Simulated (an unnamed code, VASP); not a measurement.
SiRu: VASP beside the unnamed code

Contents of INCAR:

```
SYSTEM = SiRu
PREC = Accurate ; ENCUT = 500
EDIFF = 1E-6 ; ISMEAR = -1
SIGMA = 0.02 ; LREAL = .False.
LASPH = .True. ; NELM = 120
ALGO = Normal ; ISIF = 2
LWAVE = .False. ; LCHARG = .False.
GGA = PS ; NBANDS = 16
GGA_COMPAT = .False.
```

File KPOINTS:

```
Automatic mesh
0
Gamma
  14 14 14
  0 0 0
```

The input POSCAR:

```
SiRu
1.0
    2.9161240700      0.0000000000      0.0000000000
    0.0000000000      2.9161240700      0.0000000000
    0.0000000000      0.0000000000      2.9161240700
Ru Si
1 1
Direct
    0.0000000000      0.0000000000      0.0342920938
    0.5000000000      0.5000000000      0.5000000000
```

Input for the unnamed code:

```yaml
crystal:
  lattice:
    - [2.91612407, 0.0, 0.0]
    - [0.0, 2.91612407, 0.0]
    - [0.0, 0.0, 2.91612407]
  atoms:
    - { symbol: Ru, position: [0.0, 0.0, 0.0342920938] }
    - { symbol: Si, position: [0.5, 0.5, 0.5] }
hamiltonian:
  xc: pbesol
kpoints:
  mp_grid: { grid: [14, 14, 14] }
scf:
  occupations: { method: fermi_dirac, width: 0.02 }
  convergence: { dr2_threshold: 1.0e-09 }
basis:
  ecutwfc: 600
output:
  forces: true
  stress: true
```

Alike in both runs: task single point; functional PBEsol; k mesh 14 × 14 × 14; occupations fermi-dirac, width 0.02 eV; no spin polarisation.

|  | VASP | unnamed code |
| --- | --- | --- |
| version | VASP 6.6.1 | unnamed code |
| potentials or method | VASP PAW PBE potentials, release 64 (Ru_pv, Si), cutoff 500 eV | scalar-relativistic, plane waves, PAW |
| valence electrons in the cell | 18 | 20 |

```csv
,VASP,unnamed code,unnamed code less VASP
pressure (GPa),-0.7,-0.9,-0.24
"traceless stress, the component that is largest in VASP (GPa)",-0.24,-0.23,+0.012
rms of the force components (eV/Å),0.274,0.266,-0.0080
```

VASP's potentials were made for PBE, not for PBEsol. Atom by atom the forces differ by 0.008 eV/Å (rms over components). VASP's potentials hold 18 valence electrons a cell and the unnamed code's 20, so a difference there can come from the potentials and not from the codes. The unnamed code's warnings: stress scf threshold loose.

Time and hardware:

- unnamed code: 4.9 s of wall time on 2 threads of an Intel Xeon 6975P-C (Granite Rapids), started by `dft run input.yaml --threads 2 --pin off --max-ram 4096MiB --backend cpu --events-out ev --progress --plain --runs-dir out`.

Each run was timed once on a host shared with other jobs, which can slow it. A run may also have computed things that aren't shown. The unnamed code was a development build. These times show the scale of the cost.
